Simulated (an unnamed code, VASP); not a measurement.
## One calculation of CuH3, two programs

The input INCAR:

```
SYSTEM = CuH3
ALGO = Normal
EDIFF = 1E-6
EDIFFG = -0.04
ENCUT = 600
GGA = PE
IBRION = 2
ISIF = 3
ISMEAR = 0
LASPH = .TRUE.
LCHARG = .FALSE.
LREAL = .FALSE.
LWAVE = .FALSE.
NELM = 80
NSW = 90
PREC = Accurate
SIGMA = 0.1
```

File KPOINTS:

```
k-points
0
G
  6 6 6
  0 0 0
```

File POSCAR:

```
CuH3
1.0
    3.3237588100      0.0000000000      0.0000000000
    0.0000000000      3.3237588100      0.0000000000
    0.0000000000      0.0000000000      3.3237588100
Cu H
1 3
Direct
    0.0000000000      0.0000000000      0.0000000000
    0.5000000000      0.5000000000      0.0000000000
    0.5000000000      0.0000000000      0.5000000000
    0.0000000000      0.5000000000      0.5000000000
```

Input for the unnamed code:

```yaml
crystal:
  lattice:
    - [3.32375881, 0.0, 0.0]
    - [0.0, 3.32375881, 0.0]
    - [0.0, 0.0, 3.32375881]
  atoms:
    - { symbol: Cu, position: [0.0, 0.0, 0.0] }
    - { symbol: H, position: [0.5, 0.5, 0.0] }
    - { symbol: H, position: [0.5, 0.0, 0.5] }
    - { symbol: H, position: [0.0, 0.5, 0.5] }
basis:
  ecutwfc: 420
kpoints:
  mp_grid: { grid: [6, 6, 6] }
hamiltonian:
  xc: pbe
scf:
  occupations: { method: gaussian, width: 0.1 }
  lower_state_search: "off"
output:
  forces: true
  stress: true
  eigenvalues: true
relax:
  adjacent_minimum: "off"
  f_tol: 0.04
  max_steps: 70
  cell: { stress_tol: 0.4 }
```

Change from the starting cell: species swapped into the TiRh3 type (Pm-3m, No. 221).

Alike in both runs: task relaxation of cell and atoms; functional PBE; k mesh 6 × 6 × 6; occupations gaussian, width 0.1 eV; no spin polarisation.

|  | VASP | unnamed code |
| --- | --- | --- |
| version | VASP 6.6.1 | unnamed code |
| potentials or method | VASP PAW PBE potentials, release 64 (Cu, H), cutoff 600 eV | scalar-relativistic, plane waves, PAW |
| valence electrons in the cell | 14 | 22 |

The unnamed code gave:

- gap on the k mesh at the Fermi level, each at its own relaxed structure (eV): none
- relaxed volume (Å³/atom): 5.34
- relaxed length of the cell vector where the two differ most in proportion (Å): 2.774

Question: What did VASP give for the same quantities?

Answer: gap on the k mesh at the Fermi level, each at its own relaxed structure (eV): none; relaxed volume (Å³/atom): 5.38; relaxed length of the cell vector where the two differ most in proportion (Å): 2.782.

A gap of «none» marks a metal or a gap that the smearing closes. VASP's potentials hold 14 valence electrons a cell and the unnamed code's 22, so a difference there can come from the potentials and not from the codes.

Noted on VASP's run: the volume moved by over 15 %.

Run times:

|  | unnamed code | VASP |
| --- | --- | --- |
| wall time | 6.7 s | not given |
| run on | 1 thread | 1 core |
| processor | Arm Neoverse V1 | AMD EPYC 7R13 (Zen 3) |
| launch command | `dft run input.yaml --threads 1 --pin off --max-ram 2048MiB --backend cpu --events-out ev --progress --plain --runs-dir out` | `mpirun -np 1 vasp_std > vasp.out` |

Each time is that of a single run on a shared host, so it is rough. The unnamed code's time covers its whole relaxation, of 7 steps. The unnamed code was a development build.
